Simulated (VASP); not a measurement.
# Cr (Fm-3m) in VASP: a series of runs, part 2 of 2

VASP 6.6.1.

## Step 3: Relaxation of cell and atoms, r2SCAN

This run uses another cell than the first one, of 11.99 Å³/atom, 1.030 times its volume.

Input file POSCAR:

```
Cr
1.0
    0.0000000000      1.8167431579      1.8167431579
    1.8167431579      0.0000000000      1.8167431579
    1.8167431579      1.8167431579      0.0000000000
Cr
1
Direct
    0.0000000000      0.0000000000      0.0000000000
```

Input file INCAR.step1:

```
PREC = Accurate
ENCUT = 600
ISMEAR = -1
SIGMA = 0.1
LREAL = False
LASPH = True
NELM = 60
GGA = PE
ALGO = Normal
EDIFF = 1E-4
LWAVE = True
LCHARG = False
```

Input file INCAR.step2:

```
PREC = Accurate
ENCUT = 600
EDIFF = 1E-6
ISMEAR = -1
SIGMA = 0.1
LREAL = False
LASPH = True
NELM = 60
ALGO = Normal
ISIF = 3
LWAVE = False
LCHARG = False
METAGGA = R2SCAN
LMIXTAU = True
IBRION = 2
NSW = 80
EDIFFG = -0.01
ISTART = 1
```

Input file KPOINTS:

```
Automatic mesh
0
Gamma
  15 15 15
```

Potentials or basis: VASP PAW PBE potentials, release 64 (Cr_pv).

Command:

```sh
cat potpaw_PBE.64/Cr_pv/POTCAR > POTCAR
cp INCAR.step1 INCAR
mpirun -np 1 vasp_std > vasp.out
cp INCAR.step2 INCAR
mpirun -np 1 vasp_std > vasp.out
```

OUTCAR:

```text
PREC = Accurate
   ENCUT = 600
   EDIFF = 1E-6
   ISMEAR = -1
   LREAL = False
   LASPH = True
   NELM = 60
   ISIF = 3
   METAGGA = R2SCAN
   IBRION = 2
   NSW = 80
   EDIFFG = -0.01
   ISTART = 1

 ion  position               nearest neighbor table
   1  0.000  0.000  0.000-

  LATTYP: Found a face centered cubic cell.
 ALAT       =     3.6334863158

  Lattice vectors:

 A1 = (   0.0000000000,   1.8167431579,   1.8167431579)
 A2 = (   1.8167431579,   0.0000000000,   1.8167431579)
 A3 = (   1.8167431579,   1.8167431579,   0.0000000000)

Analysis of symmetry for initial positions (statically):
=====================================================================
 Subroutine PRICEL returns:
 Original cell was already a primitive cell.

 Routine SETGRP: Setting up the symmetry group for a
 face centered cubic supercell.

 Subroutine GETGRP returns: Found 48 space group operations
 (whereof 48 operations were pure point group operations)
 out of a pool of 48 trial point group operations.

The static configuration has the point symmetry O_h .

Analysis of symmetry for dynamics (positions and initial velocities):
=====================================================================
 Subroutine PRICEL returns:
 Original cell was already a primitive cell.

 Routine SETGRP: Setting up the symmetry group for a
 face centered cubic supercell.

 Subroutine GETGRP returns: Found 48 space group operations
 (whereof 48 operations were pure point group operations)
 out of a pool of 48 trial point group operations.

The dynamic configuration has the point symmetry O_h .

 Subroutine INISYM returns: Found 48 space group operations
 (whereof 48 operations are pure point group operations),
 and found     1 'primitive' translations

----------------------------------------------------------------------------------------

                                     Primitive cell

  volume of cell :      11.9925

  direct lattice vectors                    reciprocal lattice vectors
     0.000000000  1.816743158  1.816743158    -0.275217770  0.275217770  0.275217770
     1.816743158  0.000000000  1.816743158     0.275217770 -0.275217770  0.275217770
     1.816743158  1.816743158  0.000000000     0.275217770  0.275217770 -0.275217770

  length of vectors
     2.569262813  2.569262813  2.569262813     0.476691160  0.476691160  0.476691160

  position of ions in fractional coordinates (direct lattice)
     0.000000000  0.000000000  0.000000000

  ion indices of the primitive-cell ions
   primitive index   ion index
                 1           1

----------------------------------------------------------------------------------------

 KPOINTS: Automatic mesh

Automatic generation of k-mesh.
 Grid dimensions read from file:
 generate k-points for:   15   15   15

 Generating k-lattice:

  Cartesian coordinates                     Fractional coordinates (reciprocal lattice)
[... 22 lines left out ...]
  0.333333  0.000000  0.000000      8.000000
[... 16 lines left out ...]
  0.133333  0.133333  0.000000      6.000000
  0.200000  0.133333  0.000000     24.000000
 [... further k-points ...]
   k-points           NKPTS =    120   k-points in BZ     NKDIM =    120   number of bands    NBANDS=     10
   number of dos      NEDOS =    301   number of ions     NIONS =      1
   total plane-waves  NPLWV =  13824
   dimension x,y,z NGX =    24 NGY =   24 NGZ =   24
   dimension x,y,z NGXF=    48 NGYF=   48 NGZF=   48
   ions per type =               1
   NGX,Y,Z   is equivalent  to a cutoff of  15.53, 15.53, 15.53 a.u.
   NGXF,Y,Z  is equivalent  to a cutoff of  31.06, 31.06, 31.06 a.u.
 SYSTEM =  unknown system
   PREC   = accura    normal or accurate (medium, high low for compatibility)
   ISTART =      1    job   : 0-new  1-cont  2-samecut
   ICHARG =      0    charge: 1-file 2-atom 10-const
   ISPIN  =      1    spin polarized calculation?
   LNONCOLLINEAR =      F non collinear calculations
   LSORBIT =      F    spin-orbit coupling
   LASPH  =      T    aspherical Exc in radial PAW
   ENCUT  =  600.0 eV  44.10 Ry    6.64 a.u.   5.13  5.13  5.13*2*pi/ulx,y,z
   NELM   =     60;   NELMIN=  2; NELMDL=  0     # of ELM steps
   EDIFF  = 0.1E-05   stopping-criterion for ELM
   LREAL  =      F    real-space projection
   EDIFFG = -.1E-01   stopping-criterion for IOM
   NSW    =     80    number of steps for IOM
   IBRION =      2    ionic relax: 0-MD 1-quasi-New 2-CG
   NFREE  =      1    steps in history (QN), initial steepest desc. (CG)
   ISIF   =      3    stress and relaxation
   ISYM   =      2    0-nonsym 1-usesym 2-fastsym
   POTIM  = 0.5000    time-step for ionic-motion
   TEBEG  =    0.0;   TEEND  =   0.0 temperature during run
   PSTRESS=    0.0 pullay stress
   NELECT =      12.0000    total number of electrons
   NUPDOWN=      -1.0000    fix difference up-down
   EMIN   =  10.00;   EMAX   =-10.00  energy-range for DOS
   EFERMI =   0.00;   METHOD = LEGACY
   ISMEAR =    -1;   SIGMA  =   0.10  broadening in eV -4-tet -1-fermi 0-gaus
   EFERMI_NEDOS =   21; number of points for ismear=-14 and -15
   IALGO  =     38    algorithm
   IMIX   =      4    mixing-type and parameters
     AMIX     =   0.40;   BMIX     =  1.00
     AMIX_MAG =   1.60;   BMIX_MAG =  1.00
  volume/ion in A,a.u.               =      11.99        80.93
  Fermi-wavevector in a.u.,A,eV,Ry     =   1.637439  3.094310 36.480015  2.681205
  Thomas-Fermi vector in A             =   2.728578
   LORBIT       =      0    0 simple, 1 ext, 2 COOP (PROOUT), +10 PAW based schemes
   METAGGA = R2SCAN    functional components
   LHFCALC =     F    Hartree Fock is set to
   AEXX    =    0.0000 exact exchange contribution
   IVDW    =     0    specifies the selected vdW correction
   LEPSILON=     F    determine dielectric tensor
   LRPA    =     F    only Hartree local field effects (RPA)
 conjugate gradient relaxation of ions
 non-spin polarized calculation
  energy-cutoff  :      600.00
  volume of cell :       11.99
 maximum number of plane-waves:       415
 NGX is ok and might be reduce to    24
   NGX = 11   NGY = 11   NGZ = 11

--------------------------------------- Ionic step        1  -------------------------------------------

 number of electron      11.9999999 magnetization

 Free energy of the ion-electron system (eV)
  ---------------------------------------------------
  ext. energy  EPLUGINS =         0.00000000
  ---------------------------------------------------
  free energy    TOTEN  =       -14.37190008 eV

  energy without entropy =      -14.31603118  energy(sigma->0) =      -14.34396563

------------------------ aborting loop because EDIFF is reached ----------------------------------------

  FORCE on cell =-STRESS in cart. coord.  units (eV):
  Direction    XX          YY          ZZ          XY          YZ          ZX
  --------------------------------------------------------------------------------------
  -------------------------------------------------------------------------------------
  Total       -0.4856389     -0.4856389     -0.4856389      0.0000000     -0.0000000      0.0000000
  in kB      -64.8803867    -64.8803867    -64.8803867      0.0000000     -0.0000000      0.0000000
  external PRESSURE =     -64.8803867 kB  Pullay stress =       0.0000000 kB
[... 57 lines left out ...]
--------------------------------------- Ionic step        3  -------------------------------------------

 number of electron      12.0000002 magnetization

 Free energy of the ion-electron system (eV)
  ---------------------------------------------------
  ext. energy  EPLUGINS =         0.00000000
  ---------------------------------------------------
  free energy    TOTEN  =       -14.37855612 eV

  energy without entropy =      -14.32432967  energy(sigma->0) =      -14.35144289

 E-fermi :  10.5399     XC(G=0): -14.8927

 val. band max:       10.5212056283   @ k =  -0.3333   0.1333   0.0000
 cond. band min:      10.5399822983   @ k =   0.2667   0.2000   0.0667
 fundamental gap:      0.0187766700
 Fermi energy:        10.5399392701

 k-point     1 :       0.0000    0.0000    0.0000
  band No.  band energies     occupation
      1     -33.4464      2.00000
      2     -33.4463      2.00000
      3     -33.4463      2.00000
      4       2.3964      2.00000
      5      10.0399      1.98662
      6      10.0399      1.98662
      7      10.0399      1.98662
      8      12.0944      0.00000
      9      12.0944      0.00000
     10      14.0478      0.00000
[... 287 lines left out ...]
 k-point    24 :       0.2000    0.1333    0.0000
  band No.  band energies     occupation
      1     -33.7125      2.00000
      2     -33.5279      2.00000
      3     -33.5206      2.00000
      4       3.9967      2.00000
      5       9.1443      2.00000
      6      10.6103      0.66224
      7      10.6679      0.43520
      8      11.3851      0.00043
      9      12.3833      0.00000
     10      14.0457      0.00000

 [... further k-points ...]
[... 5 lines left out ...]
  --------------------------------------------------------------------------------------
  -------------------------------------------------------------------------------------
  Total       -0.0023787     -0.0023787     -0.0023787      0.0000000      0.0000000      0.0000000
  in kB       -0.3263268     -0.3263268     -0.3263268      0.0000000      0.0000000      0.0000000
  external PRESSURE =      -0.3263268 kB  Pullay stress =       0.0000000 kB
[... 16 lines left out ...]
  FREE ENERGIE OF THE ION-ELECTRON SYSTEM (eV)
  ---------------------------------------------------
  free  energy   TOTEN  =       -14.3785561153 eV

  energy  without entropy=      -14.3243296660  energy(sigma->0) =      -14.35144289

 reached required accuracy - stopping structural energy minimisation
```

OUTCAR.step1:

```text
PREC = Accurate
   ENCUT = 600
   ISMEAR = -1
   LREAL = False
   LASPH = True
   NELM = 60
[... 527 lines left out ...]
 POSITION                                       TOTAL-FORCE (eV/Angst)
 -----------------------------------------------------------------------------------
      0.00000      0.00000      0.00000         0.000000      0.000000      0.000000
 -----------------------------------------------------------------------------------
    total drift:                               -0.000000      0.000000     -0.000000

  FREE ENERGIE OF THE ION-ELECTRON SYSTEM (eV)
  ---------------------------------------------------
  free  energy   TOTEN  =        -9.1513705351 eV

  energy  without entropy=       -9.0915727417  energy(sigma->0) =       -9.12147164
```

Run time: 4.2 min. Hardware: 1 thread of Intel Xeon 8259CL, shared host; peak memory 0.17 GiB.

Results:

```
Free energy                            : -14.3786 eV
Relaxed volume                         : 11.68 Å³/atom
Relaxed cell                           : a = 2.547 Å, b = 2.547 Å, c = 2.547 Å, α = 60.00°, β = 60.00°, γ = 60.00°
Space group after relaxing (to 0.05 Å) : Fm-3m (No. 225)
Energy gained by relaxing              : 6.7 meV/atom
Ionic steps                            : 3
Pressure after relaxing                : 0.0 GPa
Band gap on the k mesh                 : zero (band 6 reaches 13.31 eV, above the bottom of band 7 at 10.04 eV)
```

The path:
```tsv
step	energy change (eV)	largest force (eV/Å)	pressure (GPa)	volume (Å³)
1	0.0000	0.0000	-6.49	11.99
2	0.0121	0.0000	12.23	11.17
3	-0.0067	0.0000	-0.03	11.68
```

Final structure:
```cif
data_structure
_symmetry_space_group_name_H-M 'P 1'
_symmetry_Int_Tables_number 1
_cell_length_a 2.5467
_cell_length_b 2.5467
_cell_length_c 2.5467
_cell_angle_alpha 60.000
_cell_angle_beta 60.000
_cell_angle_gamma 60.000
_cell_volume 11.68
loop_
_atom_site_label
_atom_site_type_symbol
_atom_site_fract_x
_atom_site_fract_y
_atom_site_fract_z
_atom_site_occupancy
Cr1 Cr 0.00000 0.00000 0.00000 1
```

Levels at points of the mesh, in eV from the Fermi level:
```
           k point  band 4  band 5  band 6  band 7  band 8  band 9
(0.00, 0.00, 0.00)   -8.14   -0.50   -0.50   -0.50    1.55    1.55
```

Caveat: the PAW data sets were made with another functional, which shifts forces and pressure a little; the run has no spin polarisation. Spin polarisation is off, so any magnetic state and its effect on volume and gap are missing.

## Step 4: Single point, r2SCAN, non-collinear spin, zero start, spin-orbit coupling

Input file POSCAR:

```
Cr
1.0
    0.0000000000      1.7991902402      1.7991902402
    1.7991902402      0.0000000000      1.7991902402
    1.7991902402      1.7991902402      0.0000000000
Cr
1
Direct
    0.0000000000      0.0000000000      0.0000000000
```

Input file INCAR.step1:

```
ALGO = Normal ; EDIFF = 1E-4
ENCUT = 520 ; GGA = PE
GGA_COMPAT = False ; ISMEAR = -1
LASPH = True ; LCHARG = False
LMAXMIX = 4 ; LREAL = False
LSORBIT = True ; LWAVE = True
MAGMOM = 0 0 0 ; NBANDS = 23
NELM = 150 ; PREC = Accurate
SIGMA = 0.1
```

Input file INCAR.step2:

```
ALGO = Normal ; EDIFF = 1E-6
ENCUT = 520 ; GGA_COMPAT = False
ISIF = 2 ; ISMEAR = -1
ISTART = 1 ; LASPH = True
LCHARG = False ; LMAXMIX = 4
LMIXTAU = True ; LORBIT = 11
LORBMOM = True ; LREAL = False
LSORBIT = True ; LWAVE = False
MAGMOM = 0 0 0 ; METAGGA = R2SCAN
NBANDS = 23 ; NELM = 150
PREC = Accurate ; SIGMA = 0.1
```

Input file KPOINTS:

```
k-points
0
Gamma
  15 15 15
```

Command:

```sh
cat potpaw_PBE.64/Cr_pv/POTCAR > POTCAR
cp INCAR.step1 INCAR
mpirun -np 1 vasp_ncl > vasp.out
cp INCAR.step2 INCAR
mpirun -np 1 vasp_ncl > vasp.out
```

Wall time 10 min (1 thread of Intel Xeon 8259CL, shared host); peak memory 0.21 GiB.

The run converged. Its results:

- Free energy: -14.3894 eV
- Pressure: 0.8 GPa
- Net moment: 0.00 μB per cell
- Valence electrons inside the program's atomic spheres: Cr 11.29

Moments on the atoms (μB; x, y, z):
```
Cr  0.00 0.00 0.00
```

Caveat: the PAW data sets were made with another functional, which shifts forces and pressure a little.

## Step 5: Overview

| task | spin | cell | k mesh | cutoff (eV) | gap on the mesh (eV) | pressure (GPa) |
| --- | --- | --- | --- | --- | --- | --- |
| single point | off | a = 2.544 Å, angles 60.0°, 1 atom | 25 × 25 × 25 | 520 | none | 0.7 |
| relaxation of cell and atoms | off | relaxed from a = 2.569 Å, angles 60.0°, 1 atom | 15 × 15 × 15 | 600 | none | 0.0 |
| single point | non-collinear, zero start, SOC | a = 2.544 Å, angles 60.0°, 1 atom | 15 × 15 × 15 | 520 | - | 0.8 |

Alike in all rows: level r2SCAN; potentials or basis VASP PAW PBE potentials, release 64 (Cr_pv); smearing fermi-dirac 0.1 eV.

Caveats: the PAW data sets were made with another functional, which shifts forces and pressure a little.

Total energies depend on the potentials used, so only differences within one code and one set of settings carry meaning.
